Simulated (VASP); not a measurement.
# BaTiO3 (R3m) in VASP: further runs

BaTiO3 is run at these levels: LDA; tasks: single point.

Everything below comes from runs of VASP 6.6.1. Logs are shortened: lines on timing, memory, paths and dates and some standing lists are left out, and cuts for length are marked.

## 1. The cell of the first run

Symmetry: R3m, No. 160, trigonal system. Conventional cell: a = 5.576 Å, b = 5.576 Å, c = 6.842 Å, α = 90.00°, β = 90.00°, γ = 120.00°. Ba (site symmetry 3m) has 12 O at 2.68 to 2.90 Å and 8 Ti at 3.16 to 3.68 Å within 3.7 Å. Ti (site symmetry 3m) has 6 O at 1.89 to 2.06 Å within 2.5 Å. O (site symmetry m) has 2 Ti at 1.89 to 2.06 Å within 2.5 Å.

## 2. Single point, LDA

Contents of INCAR:

```
PREC = Accurate
ENCUT = 600
EDIFF = 1E-6
ISMEAR = 0
SIGMA = 0.05
LREAL = F
LASPH = T
NELM = 120
ALGO = Normal
ISIF = 2
LWAVE = F
LCHARG = T
GGA = CA
LELF = T
LVHAR = T
NBANDS = 28
GGA_COMPAT = F
```

Contents of KPOINTS:

```
Automatic mesh
0
Gamma
  6 6 6
```

Contents of POSCAR:

```
BaTiO3
1.0
    2.7879170987      1.6096046874      2.2805008918
   -2.7879170987      1.6096046874      2.2805008918
    0.0000000000     -3.2192093748      2.2805008918
Ba Ti O
1 1 3
Direct
   -0.0287111013     -0.0287111013     -0.0287111013
    0.5093382133      0.5093382133      0.5093382133
    0.4910325072      0.4910325072      0.9867745297
    0.4910325072      0.9867745297      0.4910325072
    0.9867745297      0.4910325072      0.4910325072
```

Potentials or basis: VASP PAW LDA potentials, release 64 (Ba_sv, Ti_sv, O).

Run with:

```
$ cat potpaw_LDA.64/Ba_sv/POTCAR potpaw_LDA.64/Ti_sv/POTCAR potpaw_LDA.64/O/POTCAR > POTCAR
$ mpirun -np 1 vasp_std > vasp.out
```

OUTCAR:

```text
PREC = Accurate
   ENCUT = 600
   EDIFF = 1E-6
   ISMEAR = 0
   LREAL = F
   LASPH = T
   NELM = 120
   ISIF = 2
   GGA = CA

 ion  position               nearest neighbor table
   1  0.971  0.971  0.971-   3 2.68   4 2.68   5 2.68   5 2.79   4 2.79   5 2.79   4 2.79   3 2.79
                             3 2.79   3 2.90   5 2.90   4 2.90   2 3.16   2 3.34   2 3.34   2 3.34
   2  0.509  0.509  0.509-   3 1.89   4 1.89   5 1.89   3 2.06   4 2.06   5 2.06   1 3.16   1 3.34
                             1 3.34   1 3.34   1 3.51   1 3.51   1 3.51   1 3.68
   3  0.491  0.491  0.987-   2 1.89   2 2.06   1 2.68   1 2.79   1 2.79   1 2.90
   4  0.491  0.987  0.491-   2 1.89   2 2.06   1 2.68   1 2.79   1 2.79   1 2.90
   5  0.987  0.491  0.491-   2 1.89   2 2.06   1 2.68   1 2.79   1 2.79   1 2.90

  LATTYP: Found a trigonal (rhomboedric) cell.
 ALAT       =     3.9451227251
 COS(alpha) =     0.0012226822

  Lattice vectors:

 A1 = (   2.7879170987,   1.6096046874,   2.2805008918)
 A2 = (  -2.7879170987,   1.6096046874,   2.2805008918)
 A3 = (   0.0000000000,  -3.2192093748,   2.2805008918)

Analysis of symmetry for initial positions (statically):
=====================================================================
 Subroutine PRICEL returns:
 Original cell was already a primitive cell.

 Routine SETGRP: Setting up the symmetry group for a
 trigonal (rhombohedral) supercell.

 Subroutine GETGRP returns: Found  6 space group operations
 (whereof  6 operations were pure point group operations)
 out of a pool of 12 trial point group operations.

The static configuration has the point symmetry C_3v.

Analysis of symmetry for dynamics (positions and initial velocities):
=====================================================================
 Subroutine PRICEL returns:
 Original cell was already a primitive cell.

 Routine SETGRP: Setting up the symmetry group for a
 trigonal (rhombohedral) supercell.

 Subroutine GETGRP returns: Found  6 space group operations
 (whereof  6 operations were pure point group operations)
 out of a pool of 12 trial point group operations.

The dynamic configuration has the point symmetry C_3v.

 Subroutine INISYM returns: Found  6 space group operations
 (whereof  6 operations are pure point group operations),
 and found     1 'primitive' translations

----------------------------------------------------------------------------------------

                                     Primitive cell

  volume of cell :      61.4017

  direct lattice vectors                    reciprocal lattice vectors
     2.787917099  1.609604687  2.280500892     0.179345362  0.103545093  0.146166719
    -2.787917099  1.609604687  2.280500892    -0.179345362  0.103545093  0.146166719
     0.000000000 -3.219209375  2.280500892     0.000000000 -0.207090186  0.146166719

  length of vectors
     3.945122725  3.945122725  3.945122725     0.253477918  0.253477918  0.253477918

  position of ions in fractional coordinates (direct lattice)
     0.971288899  0.971288899  0.971288899
     0.509338213  0.509338213  0.509338213
     0.491032507  0.491032507  0.986774530
     0.491032507  0.986774530  0.491032507
     0.986774530  0.491032507  0.491032507

  ion indices of the primitive-cell ions
   primitive index   ion index
                 1           1
                 2           2
                 3           3
                 4           4
                 5           5

----------------------------------------------------------------------------------------

 KPOINTS: Automatic mesh

Automatic generation of k-mesh.
 Grid dimensions read from file:
 generate k-points for:    6    6    6

 Generating k-lattice:

  Cartesian coordinates                     Fractional coordinates (reciprocal lattice)
     0.029890894  0.017257515  0.024361120     0.166666667  0.000000000  0.000000000
    -0.029890894  0.017257515  0.024361120     0.000000000  0.166666667  0.000000000
     0.000000000 -0.034515031  0.024361120     0.000000000  0.000000000  0.166666667

  Length of vectors
     0.042246320  0.042246320  0.042246320

  Shift w.r.t. Gamma in fractional coordinates (k-lattice)
     0.000000000  0.000000000  0.000000000

 Subroutine IBZKPT returns following result:
 ===========================================

 Found     32 irreducible k-points:

 Following reciprocal coordinates:
            Coordinates               Weight
  0.000000  0.000000  0.000000      1.000000
  0.166667 -0.000000  0.000000      6.000000
  0.333333 -0.000000  0.000000      6.000000
  0.500000 -0.000000  0.000000      3.000000
  0.166667  0.166667  0.000000      6.000000
  0.333333  0.166667 -0.000000     12.000000
[... 16 lines left out ...]
  0.500000  0.500000  0.166667      6.000000
 -0.333333  0.500000  0.166667     12.000000
 [... further k-points ...]
   k-points           NKPTS =     32   k-points in BZ     NKDIM =     32   number of bands    NBANDS=     28
   number of dos      NEDOS =    301   number of ions     NIONS =      5
   total plane-waves  NPLWV =  32768
   dimension x,y,z NGX =    32 NGY =   32 NGZ =   32
   dimension x,y,z NGXF=    64 NGYF=   64 NGZF=   64
   ions per type =               1   1   3
   NGX,Y,Z   is equivalent  to a cutoff of  13.48, 13.48, 13.48 a.u.
   NGXF,Y,Z  is equivalent  to a cutoff of  26.97, 26.97, 26.97 a.u.
 SYSTEM =  unknown system
   PREC   = accura    normal or accurate (medium, high low for compatibility)
   ISTART =      0    job   : 0-new  1-cont  2-samecut
   ICHARG =      2    charge: 1-file 2-atom 10-const
   ISPIN  =      1    spin polarized calculation?
   LNONCOLLINEAR =      F non collinear calculations
   LSORBIT =      F    spin-orbit coupling
   LASPH  =      T    aspherical Exc in radial PAW
   ENCUT  =  600.0 eV  44.10 Ry    6.64 a.u.   7.88  7.88  7.88*2*pi/ulx,y,z
   NELM   =    120;   NELMIN=  2; NELMDL= -5     # of ELM steps
   EDIFF  = 0.1E-05   stopping-criterion for ELM
   LREAL  =      F    real-space projection
[... 7 lines left out ...]
   TEBEG  =    0.0;   TEEND  =   0.0 temperature during run
   PSTRESS=    0.0 pullay stress
   NELECT =      40.0000    total number of electrons
   NUPDOWN=      -1.0000    fix difference up-down
   EMIN   =  10.00;   EMAX   =-10.00  energy-range for DOS
   EFERMI =   0.00;   METHOD = LEGACY
   ISMEAR =     0;   SIGMA  =   0.05  broadening in eV -4-tet -1-fermi 0-gaus
   EFERMI_NEDOS =   21; number of points for ismear=-14 and -15
   IALGO  =     38    algorithm
   IMIX   =      4    mixing-type and parameters
     AMIX     =   0.40;   BMIX     =  1.00
     AMIX_MAG =   1.60;   BMIX_MAG =  1.00
  volume/ion in A,a.u.               =      12.28        82.87
  Fermi-wavevector in a.u.,A,eV,Ry     =   1.419171  2.681844 27.402752  2.014045
  Thomas-Fermi vector in A             =   2.540219
   LORBIT       =      0    0 simple, 1 ext, 2 COOP (PROOUT), +10 PAW based schemes
   GGA     = CA    functional components
   LHFCALC =     F    Hartree Fock is set to
   AEXX    =    0.0000 exact exchange contribution
   IVDW    =     0    specifies the selected vdW correction
   LEPSILON=     F    determine dielectric tensor
   LRPA    =     F    only Hartree local field effects (RPA)
 non-spin polarized calculation
 Gauss-broadening in eV      SIGMA  =   0.05
  energy-cutoff  :      600.00
  volume of cell :       61.40
 maximum number of plane-waves:      2103
   NGX = 15   NGY = 15   NGZ = 15

 number of electron      40.0000014 magnetization

 Free energy of the ion-electron system (eV)
  ---------------------------------------------------
  ext. energy  EPLUGINS =         0.00000000
  ---------------------------------------------------
  free energy    TOTEN  =       -44.02195439 eV

  energy without entropy =      -44.02195439  energy(sigma->0) =      -44.02195439

 E-fermi :   4.1026     XC(G=0): -11.9460

 val. band max:        3.8231657700   @ k =   0.5000   0.5000   0.5000
 cond. band min:       5.8861627468   @ k =   0.0000   0.0000   0.0000
 fundamental gap:      2.0629969768
 Fermi energy:         4.1026205048

 k-point     1 :       0.0000    0.0000    0.0000
  band No.  band energies     occupation
      1     -51.7067      2.00000
      2     -28.3737      2.00000
      3     -28.3733      2.00000
      4     -28.3733      2.00000
      5     -20.7312      2.00000
      6     -12.8154      2.00000
[... 20 lines left out ...]
     27       8.8520      0.00000
     28      11.5227      0.00000

 k-point     2 :       0.1667   -0.0000    0.0000
  band No.  band energies     occupation
      1     -51.7063      2.00000
      2     -28.3907      2.00000
      3     -28.3728      2.00000
      4     -28.3726      2.00000
      5     -20.6927      2.00000
      6     -12.8617      2.00000
[... 20 lines left out ...]
     27       9.4114      0.00000
     28      12.1908      0.00000

 k-point     3 :       0.3333   -0.0000    0.0000
  band No.  band energies     occupation
      1     -51.7056      2.00000
      2     -28.4250      2.00000
      3     -28.3712      2.00000
      4     -28.3712      2.00000
      5     -20.6138      2.00000
      6     -13.0553      2.00000
[... 20 lines left out ...]
     27      10.7152      0.00000
     28      12.3602      0.00000

 k-point     4 :       0.5000   -0.0000    0.0000
  band No.  band energies     occupation
      1     -51.7052      2.00000
      2     -28.4420      2.00000
      3     -28.3705      2.00000
      4     -28.3705      2.00000
      5     -20.5732      2.00000
      6     -13.1722      2.00000
[... 20 lines left out ...]
     27      11.5681      0.00000
     28      12.2583      0.00000

 k-point     5 :       0.1667    0.1667    0.0000
  band No.  band energies     occupation
      1     -51.7059      2.00000
      2     -28.3905      2.00000
      3     -28.3891      2.00000
      4     -28.3719      2.00000
      5     -20.6578      2.00000
      6     -12.8475      2.00000
[... 20 lines left out ...]
     27       9.9621      0.00000
     28      12.3943      0.00000

 k-point     6 :       0.3333    0.1667   -0.0000
  band No.  band energies     occupation
      1     -51.7052      2.00000
      2     -28.4238      2.00000
      3     -28.3880      2.00000
      4     -28.3705      2.00000
      5     -20.5862      2.00000
      6     -12.9433      2.00000
[... 463 lines left out ...]
      5     -20.5066      2.00000
      6     -12.6190      2.00000
[... 20 lines left out ...]
     27      12.2189      0.00000
     28      12.4983      0.00000

 k-point    22 :      -0.1667    0.3333    0.1667
  band No.  band energies     occupation
      1     -51.7049      2.00000
      2     -28.4227      2.00000
      3     -28.3878      2.00000
      4     -28.3867      2.00000
      5     -20.5599      2.00000
      6     -12.8246      2.00000
[... 20 lines left out ...]
     27      11.4437      0.00000
     28      12.6400      0.00000

 k-point    23 :       0.5000    0.5000    0.1667
  band No.  band energies     occupation
      1     -51.7034      2.00000
      2     -28.4358      2.00000
      3     -28.4356      2.00000
      4     -28.3842      2.00000
      5     -20.4554      2.00000
      6     -12.3543      2.00000
[... 20 lines left out ...]
     27      12.5475      0.00000
     28      12.9546      0.00000

 k-point    24 :      -0.3333    0.5000    0.1667
  band No.  band energies     occupation
      1     -51.7038      2.00000
      2     -28.4370      2.00000
      3     -28.4194      2.00000
      4     -28.3849      2.00000
      5     -20.4793      2.00000
      6     -12.5563      2.00000
[... 20 lines left out ...]
     27      12.1860      0.00000
     28      12.7185      0.00000

 [... further k-points ...]

------------------------ aborting loop because EDIFF is reached ----------------------------------------

  FORCE on cell =-STRESS in cart. coord.  units (eV):
  Direction    XX          YY          ZZ          XY          YZ          ZX
  --------------------------------------------------------------------------------------
  -------------------------------------------------------------------------------------
  Total        0.9662754      0.9662754      1.8856549      0.0000000     -0.0000000      0.0000000
  in kB       25.2133711     25.2133711     49.2030713      0.0000000     -0.0000000      0.0000000
  external PRESSURE =      33.2099378 kB  Pullay stress =       0.0000000 kB

 VOLUME and BASIS-vectors are now :
 -----------------------------------------------------------------------------
  energy-cutoff  :      600.00
  volume of cell :       61.40
      direct lattice vectors                 reciprocal lattice vectors
     2.787917099  1.609604687  2.280500892     0.179345362  0.103545093  0.146166719
    -2.787917099  1.609604687  2.280500892    -0.179345362  0.103545093  0.146166719
     0.000000000 -3.219209375  2.280500892     0.000000000 -0.207090186  0.146166719

 POSITION                                       TOTAL-FORCE (eV/Angst)
 -----------------------------------------------------------------------------------
      0.00000      0.00000      6.64508         0.000000     -0.000000      1.512375
      0.00000      0.00000      3.48464         0.000000      0.000000     -0.911962
      0.00000     -1.59590      4.48994         0.000000     -0.038603     -0.200138
     -1.38209      0.79795      4.48994        -0.033431      0.019301     -0.200138
      1.38209      0.79795      4.48994         0.033431      0.019301     -0.200138
 -----------------------------------------------------------------------------------
    total drift:                                0.000000      0.000001      0.000962

  FREE ENERGIE OF THE ION-ELECTRON SYSTEM (eV)
  ---------------------------------------------------
  free  energy   TOTEN  =       -44.0219543865 eV

  energy  without entropy=      -44.0219543865  energy(sigma->0) =      -44.02195439
```

Wall time 39 s (1 thread of Intel Xeon 8481C, shared host); peak memory 0.2 GiB.

Results:

```yaml
Free_energy: -44.0220 eV
Pressure: 3.3 GPa
Largest_force: 1.512 eV/Å
Band_gap_on_the_k_mesh: 2.06 eV (least direct gap 2.31 eV)
```

Forces on the atoms (eV/Å):
```
Ba   0.000  0.000  1.512
Ti   0.000  0.000 -0.912
O    0.000 -0.039 -0.200
O   -0.033  0.019 -0.200
O    0.033  0.019 -0.200
```

Caveat: the cell differs from its parent crystal (all Ba atoms moved +0.200 Å, as atom 1 towards its neighbour atom 2 (Ti) at 3.360 Å); the cell stands under pressure; spin-orbit coupling is left out, which moves the levels of the heavy elements; forces of over 1 eV/Å act on the atoms, so gaps and moduli don't describe the material at rest.

## 3. Single point, LDA

Contents of INCAR:

```
SYSTEM = BaTiO3
PREC     = Accurate       ! precision mode
ENCUT    = 600            ! plane-wave cutoff, eV
EDIFF    = 1E-6           ! SCF threshold, eV
ISMEAR   = 0              ! smearing method
SIGMA    = 0.05           ! smearing width, eV
LREAL    = .FALSE.        ! projectors in reciprocal space
LASPH    = .TRUE.         ! aspherical terms in the spheres
NELM     = 120            ! most SCF steps
ALGO     = Normal         ! electronic algorithm
ISIF     = 2              ! what is computed and relaxed
LWAVE    = .FALSE.        ! write WAVECAR
LCHARG   = .FALSE.        ! write CHGCAR
NBANDS   = 28             ! bands
GGA_COMPAT= .FALSE.
```

Contents of KPOINTS:

```
Automatic mesh
0
G
  6 6 6
  0 0 0
```

POSCAR, as its differences from that of step 2:

```diff
@@ -8,3 +8,3 @@
 Direct
-   -0.0287111013     -0.0287111013     -0.0287111013
+   -0.0250569333     -0.0250569333     -0.0250569333
     0.5093382133      0.5093382133      0.5093382133
```

Potentials or basis: VASP PAW LDA potentials, release 64 (Ba_sv, Ti_sv, O).

Run with:

```
$ cat potpaw_LDA.64/Ba_sv/POTCAR potpaw_LDA.64/Ti_sv/POTCAR potpaw_LDA.64/O/POTCAR > POTCAR
$ mpirun -np 1 vasp_std > vasp.out
```

Wall time 27 s (1 thread of Intel Xeon 8481C, shared host); peak memory 0.2 GiB.

Results (log left out):

| Item | Value |
| --- | --- |
| Free energy | -44.0571 eV |
| Pressure | 3.0 GPa |
| Largest force | 1.300 eV/Å |
| Band gap on the k mesh | 2.07 eV (least direct gap 2.31 eV) |

Forces on the atoms (eV/Å):
```
Ba   0.000  0.000  1.300
Ti   0.000  0.000 -0.801
O    0.000 -0.036 -0.167
O   -0.031  0.018 -0.167
O    0.031  0.018 -0.167
```

Stress tensor (GPa, compression positive):
```
2.44 0.00 0.00
0.00 2.44 0.00
0.00 0.00 4.21
```

Levels at points of the mesh, in eV from the valence-band top:
```csv
k point,band 17,band 18,band 19,band 20,band 21,band 22,band 23,band 24
"(0.00, 0.00, 0.00)",-1.17,-0.31,-0.25,-0.25,2.07,2.07,2.14,4.53
"(0.50, 0.00, 0.00)",-1.83,-1.61,-0.87,-0.78,2.28,3.82,3.88,4.52
"(0.50, 0.50, 0.00)",-1.67,-0.86,-0.85,-0.10,3.87,3.88,4.26,5.32
"(0.50, 0.50, 0.50)",-2.29,-0.02,-0.02,0.00,4.42,4.57,4.57,6.83
```

Caveat: the cell differs from its parent crystal (all Ba atoms moved +0.175 Å, as atom 1 towards its neighbour atom 2 (Ti) at 3.360 Å); the cell stands under pressure; spin-orbit coupling is left out, which moves the levels of the heavy elements; forces of over 1 eV/Å act on the atoms, so gaps and moduli don't describe the material at rest. A k mesh can miss the band edges.
